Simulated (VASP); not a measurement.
# ZrSi3O8 (Pmm2) in VASP: notebook

The runs below take ZrSi3O8 through single point, with PBE.

Everything below comes from runs of VASP 6.6.1. Logs are shortened: lines on timing, memory, paths and dates and some standing lists are left out, and cuts for length are marked.

## Step 1: The cell of the first run

Symmetry: Pmm2, No. 25, orthorhombic system. Conventional cell: a = 3.470 Å, b = 5.814 Å, c = 5.746 Å, α = 90.00°, β = 90.00°, γ = 90.00°. Si (site symmetry m) has 6 O at 1.66 to 2.15 Å within 2.2 Å. Within 2.2 Å of Si (site symmetry mm2) lie 6 O at 1.64 to 2.04 Å. Within 2.5 Å of Zr (site symmetry mm2) lie 6 O at 1.89 to 2.41 Å. Within 2.4 Å of O (site symmetry mm2) lie 2 Si at 1.76 Å and 1 O at 2.33 Å. Within 2.2 Å of O (site symmetry m) lie 1 Si at 1.64 Å and 1 Zr at 1.89 Å. O (site symmetry m) has 3 Si at 1.83 to 2.04 Å and 1 Zr at 2.41 Å and 4 O at 2.44 to 2.46 Å within 2.5 Å. Within 2.7 Å of O (site symmetry mm2) lie 2 Si at 2.01 Å and 2 Zr at 2.02 Å and 5 O at 2.33 to 2.46 Å. O (site symmetry mm2) has 2 Si at 1.66 Å within 2.2 Å.

## Step 2: Single point, PBE

File INCAR:

```
PREC = Accurate
ENCUT = 520
EDIFF = 1E-7
ISMEAR = -1
SIGMA = 0.02
LREAL = False
LASPH = True
NELM = 80
ALGO = Normal
ISIF = 2
LWAVE = False
LCHARG = False
GGA = PE
NBANDS = 48
```

File KPOINTS:

```
regular mesh
0
Gamma
  8 4 4
```

File POSCAR:

```
ZrSi3O8
1.0
    3.4697025985      0.0000000000      0.0000000000
    0.0000000000      5.8136635702      0.0000000000
    0.0000000000      0.0000000000      5.7462996755
Si Zr O
3 1 8
Direct
    0.5000000000      0.2525721345      0.5581193514
    0.5000000000      0.7474278655      0.5581193514
    0.0000000000      0.5000000000     -0.0788983838
    0.0000000000      0.0000000000     -0.0220002717
    0.5000000000      0.0000000000      0.3906465164
    0.0000000000      0.2945894841      0.1161757372
    0.0000000000      0.2656605234      0.6569447010
    0.5000000000      0.0000000000      0.7963879298
    0.5000000000      0.5000000000      0.4143612560
    0.0000000000      0.7054105159      0.1161757372
    0.0000000000      0.7343394766      0.6569447010
    0.5000000000      0.5000000000      0.8370233740
```

Potentials or basis: VASP PAW PBE potentials, release 64 (Si, Zr_sv, O).

On the command line:

```bash
$ cat potpaw_PBE.64/Si/POTCAR potpaw_PBE.64/Zr_sv/POTCAR potpaw_PBE.64/O/POTCAR > POTCAR
$ mpirun -np 1 vasp_std > vasp.out
```

OUTCAR:

```text
PREC = Accurate
   ENCUT = 520
   EDIFF = 1E-7
   ISMEAR = -1
   LREAL = False
   LASPH = True
   NELM = 80
   ISIF = 2
   GGA = PE

 ion  position               nearest neighbor table
   1  0.500  0.253  0.558-   9 1.66   5 1.76   7 1.83   7 1.83   8 2.01  12 2.15   2 2.88   2 2.94
                             3 3.07   3 3.07   4 3.31   4 3.31
   2  0.500  0.747  0.558-   9 1.66   5 1.76  11 1.83  11 1.83   8 2.01  12 2.15   1 2.88   1 2.94
                             3 3.07   3 3.07   4 3.31   4 3.31
   3  0.000  0.500  0.921-   6 1.64  10 1.64  12 1.80  12 1.80   7 2.04  11 2.04   4 2.93   4 2.93
                             1 3.07   1 3.07   2 3.07   2 3.07
   4  0.000  0.000  0.978-   6 1.89  10 1.89   8 2.02   8 2.02  11 2.41   7 2.41   3 2.93   3 2.93
                             1 3.31   1 3.31   2 3.31   2 3.31
   5  0.500  0.000  0.391-   1 1.76   2 1.76
   6  0.000  0.295  0.116-   3 1.64   4 1.89
   7  0.000  0.266  0.657-   1 1.83   1 1.83   3 2.04   4 2.41
   8  0.500  0.000  0.796-   1 2.01   2 2.01   4 2.02   4 2.02
   9  0.500  0.500  0.414-   1 1.66   2 1.66
  10  0.000  0.705  0.116-   3 1.64   4 1.89
  11  0.000  0.734  0.657-   2 1.83   2 1.83   3 2.04   4 2.41
  12  0.500  0.500  0.837-   3 1.80   3 1.80   1 2.15   2 2.15

  LATTYP: Found a simple orthorhombic cell.
 ALAT       =     3.4697025985
 B/A-ratio  =     1.6561360844
 C/A-ratio  =     1.6755509745

  Lattice vectors:

 A1 = (  -3.4697025985,   0.0000000000,   0.0000000000)
 A2 = (   0.0000000000,   0.0000000000,   5.7462996755)
 A3 = (   0.0000000000,   5.8136635702,   0.0000000000)

Analysis of symmetry for initial positions (statically):
=====================================================================
 Subroutine PRICEL returns:
 Original cell was already a primitive cell.

 Routine SETGRP: Setting up the symmetry group for a
 simple orthorhombic supercell.

 Subroutine GETGRP returns: Found  4 space group operations
 (whereof  4 operations were pure point group operations)
 out of a pool of  8 trial point group operations.

The static configuration has the point symmetry C_2v.

Analysis of symmetry for dynamics (positions and initial velocities):
=====================================================================
 Subroutine PRICEL returns:
 Original cell was already a primitive cell.

 Routine SETGRP: Setting up the symmetry group for a
 simple orthorhombic supercell.

 Subroutine GETGRP returns: Found  4 space group operations
[... 135 lines left out ...]
   NUPDOWN=      -1.0000    fix difference up-down
   EMIN   =  10.00;   EMAX   =-10.00  energy-range for DOS
   EFERMI =   0.00;   METHOD = LEGACY
   ISMEAR =    -1;   SIGMA  =   0.02  broadening in eV -4-tet -1-fermi 0-gaus
   EFERMI_NEDOS =   21; number of points for ismear=-14 and -15
   IALGO  =     38    algorithm
   IMIX   =      4    mixing-type and parameters
     AMIX     =   0.40;   BMIX     =  1.00
     AMIX_MAG =   1.60;   BMIX_MAG =  1.00
  volume/ion in A,a.u.               =       9.66        65.18
  Fermi-wavevector in a.u.,A,eV,Ry     =   1.396826  2.639618 26.546624  1.951122
  Thomas-Fermi vector in A             =   2.520142
   LORBIT       =      0    0 simple, 1 ext, 2 COOP (PROOUT), +10 PAW based schemes
   GGA     = PE    functional components
   LHFCALC =     F    Hartree Fock is set to
   AEXX    =    0.0000 exact exchange contribution
   IVDW    =     0    specifies the selected vdW correction
   LEPSILON=     F    determine dielectric tensor
   LRPA    =     F    only Hartree local field effects (RPA)
 non-spin polarized calculation
  energy-cutoff  :      520.00
  volume of cell :      115.91
 maximum number of plane-waves:      3144
 NGX is ok and might be reduce to    28
   NGX = 13   NGY = 21   NGZ = 21

 number of electron      71.9999986 magnetization

 Free energy of the ion-electron system (eV)
  ---------------------------------------------------
  ext. energy  EPLUGINS =         0.00000000
  ---------------------------------------------------
  free energy    TOTEN  =       -94.26826931 eV

  energy without entropy =      -94.26826931  energy(sigma->0) =      -94.26826931

 E-fermi :   6.3977     XC(G=0): -11.3611

 val. band max:        5.8269043883   @ k =   0.5000   0.0000   0.5000
 cond. band min:       9.5250737613   @ k =   0.0000   0.0000   0.0000
 fundamental gap:      3.6981693730
 Fermi energy:         6.3977146555

 k-point     1 :       0.0000    0.0000    0.0000
  band No.  band energies     occupation
      1     -41.3573      2.00000
      2     -20.1189      2.00000
      3     -19.8570      2.00000
      4     -19.5255      2.00000
      5     -14.9313      2.00000
      6     -13.0424      2.00000
[... 1213 lines left out ...]
     47      16.2489      0.00000
     48      16.8048      0.00000

 [... further k-points ...]

------------------------ aborting loop because EDIFF is reached ----------------------------------------

  FORCE on cell =-STRESS in cart. coord.  units (eV):
  Direction    XX          YY          ZZ          XY          YZ          ZX
  --------------------------------------------------------------------------------------
  -------------------------------------------------------------------------------------
  Total        5.0986868      5.8509998      4.9472898      0.0000000      0.0000000      0.0000000
  in kB       70.4755545     80.8742462     68.3829007      0.0000000      0.0000000      0.0000000
  external PRESSURE =      73.2442338 kB  Pullay stress =       0.0000000 kB

 VOLUME and BASIS-vectors are now :
 -----------------------------------------------------------------------------
  energy-cutoff  :      520.00
  volume of cell :      115.91
      direct lattice vectors                 reciprocal lattice vectors
     3.469702599  0.000000000  0.000000000     0.288209139  0.000000000  0.000000000
     0.000000000  5.813663570  0.000000000     0.000000000  0.172008577  0.000000000
     0.000000000  0.000000000  5.746299676     0.000000000  0.000000000  0.174025035

 POSITION                                       TOTAL-FORCE (eV/Angst)
 -----------------------------------------------------------------------------------
      1.73485      1.46837      3.20712         0.000000     -0.076280      0.106691
      1.73485      4.34529      3.20712        -0.000000      0.076280      0.106691
      0.00000      2.90683      5.29293        -0.000000     -0.000000     -0.352442
      0.00000      0.00000      5.61988        -0.000000     -0.000000     -0.075136
      1.73485      0.00000      2.24477        -0.000000     -0.000000     -0.334862
      0.00000      1.71264      0.66758         0.000000     -0.117992      0.457366
      0.00000      1.54446      3.77500        -0.000000     -0.029809      0.026674
      1.73485      0.00000      4.57628        -0.000000     -0.000000      0.057543
      1.73485      2.90683      2.38104        -0.000000     -0.000000     -0.474146
      0.00000      4.10102      0.66758        -0.000000      0.117992      0.457366
      0.00000      4.26920      3.77500        -0.000000      0.029809      0.026674
      1.73485      2.90683      4.80979        -0.000000     -0.000000     -0.002421
 -----------------------------------------------------------------------------------
    total drift:                                0.000000     -0.000000     -0.000493

  FREE ENERGIE OF THE ION-ELECTRON SYSTEM (eV)
  ---------------------------------------------------
  free  energy   TOTEN  =       -94.2682693111 eV

  energy  without entropy=      -94.2682693111  energy(sigma->0) =      -94.26826931
```

OSZICAR:

```text
N       E                     dE             d eps       ncg     rms          rms(c)
DAV:   1     0.471989421156E+03    0.47199E+03   -0.40340E+04  4320   0.148E+03
DAV:   2    -0.761876513127E+02   -0.54818E+03   -0.53302E+03  5184   0.355E+02
DAV:   3    -0.106924850498E+03   -0.30737E+02   -0.30563E+02  6056   0.834E+01
DAV:   4    -0.107785707795E+03   -0.86086E+00   -0.85931E+00  6528   0.114E+01
DAV:   5    -0.107795262283E+03   -0.95545E-02   -0.95539E-02  5624   0.129E+00    0.407E+01
DAV:   6    -0.941123963852E+02    0.13683E+02   -0.51955E+01  4944   0.395E+01    0.157E+01
DAV:   7    -0.942684932247E+02   -0.15610E+00   -0.32460E+00  5904   0.878E+00    0.102E+01
DAV:   8    -0.942702583794E+02   -0.17652E-02   -0.40702E-01  5160   0.375E+00    0.203E+00
DAV:   9    -0.942662170973E+02    0.40413E-02   -0.85115E-02  5280   0.192E+00    0.772E-01
DAV:  10    -0.942676782098E+02   -0.14611E-02   -0.14945E-02  5048   0.704E-01    0.470E-01
DAV:  11    -0.942681300072E+02   -0.45180E-03   -0.19161E-03  5528   0.312E-01    0.133E-01
DAV:  12    -0.942682585044E+02   -0.12850E-03   -0.35821E-04  5144   0.106E-01    0.368E-02
DAV:  13    -0.942682663119E+02   -0.78076E-05   -0.61968E-05  5384   0.514E-02    0.155E-02
DAV:  14    -0.942682688531E+02   -0.25412E-05   -0.10719E-05  5432   0.233E-02    0.654E-03
DAV:  15    -0.942682692312E+02   -0.37810E-06   -0.42133E-06  5352   0.120E-02    0.387E-03
DAV:  16    -0.942682693573E+02   -0.12613E-06   -0.38924E-07  5024   0.423E-03    0.119E-03
DAV:  17    -0.942682693111E+02    0.46268E-07   -0.12807E-07  3432   0.208E-03
   1 F= -.94268269E+02 E0= -.94268269E+02  d E =-.153851E-13
```

Run time: 4.7 min. Hardware: 1 thread of Intel Xeon Platinum 8259CL at 2.50GHz (Skylake/Cascade Lake), shared host; peak memory 0.36 GiB.

Results:

* Free energy: -94.2683 eV
* Pressure: 7.3 GPa
* Largest force: 0.474 eV/Å
* Band gap on the k mesh: 3.70 eV (least direct gap 3.79 eV)

Forces in eV/Å, atoms in the order of the input:
```
Si   0.000 -0.076  0.107
Si   0.000  0.076  0.107
Si   0.000  0.000 -0.352
Zr   0.000  0.000 -0.075
O    0.000  0.000 -0.335
O    0.000 -0.118  0.457
O    0.000 -0.030  0.027
O    0.000  0.000  0.058
O    0.000  0.000 -0.474
O    0.000  0.118  0.457
O    0.000  0.030  0.027
O    0.000  0.000 -0.002
```

Caveat: the cell stands under pressure. A k mesh can miss the band edges.

## Step 3: Single point, PBE

This run uses another cell than the first one, of 10.86 Å³/atom.

File INCAR:

```
SYSTEM = ZrSi3O8
  PREC = Accurate
  ENCUT = 520
  EDIFF = 1E-6
  ISMEAR = -1
  SIGMA = 0.02
  LREAL = .False.
  LASPH = .True.
  NELM = 100
  ALGO = Normal
  ISIF = 2
  LWAVE = .False.
  LCHARG = .False.
  GGA = PE
  NBANDS = 48
```

File KPOINTS:

```
Automatic mesh
0
Gamma
  8 4 6
  0 0 0
```

File POSCAR:

```
ZrSi3O8
1.0
    3.5524316289      0.0000000000      0.0000000000
    0.0000000000      5.7719802376      0.0000000000
    0.0000000000      0.0000000000      6.3562958369
Si Zr O
3 1 8
Direct
    0.5000000000      0.2530027724      0.5758626552
    0.5000000000      0.7469972276      0.5758626552
    0.0000000000      0.5000000000     -0.0957502369
    0.0000000000      0.0000000000     -0.0493609041
    0.5000000000      0.0000000000      0.4292899551
    0.0000000000      0.2928911198      0.0861155893
    0.0000000000      0.2679109011      0.6666403365
    0.5000000000      0.0000000000      0.7982246926
    0.5000000000      0.5000000000      0.4354152892
    0.0000000000      0.7071088802      0.0861155893
    0.0000000000      0.7320890989      0.6666403365
    0.5000000000      0.5000000000      0.8249440420
```

Potentials or basis: VASP PAW PBE potentials, release 64 (Si, Zr_sv, O).

On the command line:

```bash
$ cat potpaw_PBE.64/Si/POTCAR potpaw_PBE.64/Zr_sv/POTCAR potpaw_PBE.64/O/POTCAR > POTCAR
$ mpirun -np 1 vasp_std > vasp.out
```

It took 5.4 min on 1 thread of Intel Xeon Platinum 8259CL at 2.50GHz (Skylake/Cascade Lake), shared host; peak memory 0.43 GiB.

Results (log left out):

| Property | Result |
| --- | --- |
| Free energy | -94.4296 eV |
| Pressure | 0.4 GPa |
| Largest force | 0.077 eV/Å |
| Band gap on the k mesh | 3.79 eV |

Forces in eV/Å, atoms in the order of the input:
```
Si   0.000 -0.019 -0.027
Si   0.000  0.019 -0.027
Si   0.000  0.000 -0.038
Zr   0.000  0.000  0.000
O    0.000  0.000 -0.015
O    0.000  0.018  0.075
O    0.000  0.008  0.004
O    0.000  0.000 -0.026
O    0.000  0.000 -0.025
O    0.000 -0.018  0.075
O    0.000 -0.008  0.004
O    0.000  0.000 -0.001
```

Stress tensor (GPa, compression positive):
```
0.15 0.00 0.00
0.00 0.87 0.00
0.00 0.00 0.27
```

Levels at points of the mesh, in eV from the valence-band top:
| k point | band 33 | band 34 | band 35 | band 36 | band 37 | band 38 | band 39 | band 40 |
| --- | --- | --- | --- | --- | --- | --- | --- | --- |
| (0.00, 0.00, 0.00) | -0.64 | -0.63 | -0.57 | 0.00 | 3.79 | 4.70 | 5.65 | 5.66 |
| (0.50, 0.00, 0.00) | -0.99 | -0.69 | -0.48 | 0.00 | 4.32 | 5.17 | 5.81 | 6.49 |
| (0.00, 0.50, 0.00) | -0.90 | -0.76 | -0.59 | -0.34 | 5.22 | 5.45 | 5.80 | 5.90 |
| (0.50, 0.50, 0.00) | -0.87 | -0.83 | -0.72 | -0.47 | 4.51 | 5.44 | 5.47 | 7.37 |
| (0.00, 0.00, 0.50) | -0.96 | -0.63 | -0.56 | -0.03 | 4.23 | 5.07 | 5.69 | 5.85 |
| (0.50, 0.00, 0.50) | -1.00 | -0.38 | -0.20 | 0.00 | 4.55 | 5.13 | 5.75 | 6.44 |
| (0.00, 0.50, 0.50) | -0.93 | -0.81 | -0.70 | -0.57 | 5.10 | 5.43 | 5.99 | 6.26 |
| (0.50, 0.50, 0.50) | -0.68 | -0.59 | -0.43 | -0.33 | 4.68 | 5.41 | 5.49 | 7.48 |
